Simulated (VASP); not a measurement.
# Bi: single point with PBEsol

Bi:

```xyz
1
Lattice="-1.9757 1.9757 1.9757 1.9757 -1.9757 1.9757 1.9757 1.9757 -1.9757" Properties=species:S:1:pos:R:3 pbc="T T T"
Bi    0.0000    0.0000    0.0000
```

This isn't the form of Bi at room conditions, which is rhombohedral.

```json
{"Program": "VASP 6.6.1", "Task": "single point", "Functional": "PBEsol", "Potentials or basis": "VASP PAW PBE potentials, release 64 (Bi_d)", "Cutoff": "500 eV", "k mesh": "16 × 16 × 16", "Occupations": "gaussian, width 0.1 eV", "Spin": "no spin polarisation", "Dipole correction": "no", "Further INCAR settings": "ALGO = Normal; EDIFF = 1e-06; NBANDS = 14"}
```

| Quantity | Value |
| --- | --- |
| Pressure | -1.7 GPa |
| Band gap on the k mesh | zero (an odd number of electrons rules out a gap without spin polarisation) |

Levels at points of the mesh, in eV from the Fermi level:
```csv
k point,band 5,band 6,band 7,band 8,band 9,band 10
"(0.00, 0.00, 0.00)",-22.80,-13.57,5.20,5.20,5.20,9.23
"(0.50, 0.00, 0.00)",-22.72,-10.47,-5.11,1.61,3.49,6.01
"(0.50, 0.50, 0.50)",-22.74,-8.33,-1.80,-1.80,-1.80,3.53
```

Wall time 62 s on 1 thread of Intel Xeon 8481C, with other jobs on the host, peak memory 0.19 GiB.

Caveat: the PAW data sets were made with another functional, which shifts forces and pressure a little; spin-orbit coupling is left out, which moves the levels of the heavy elements.
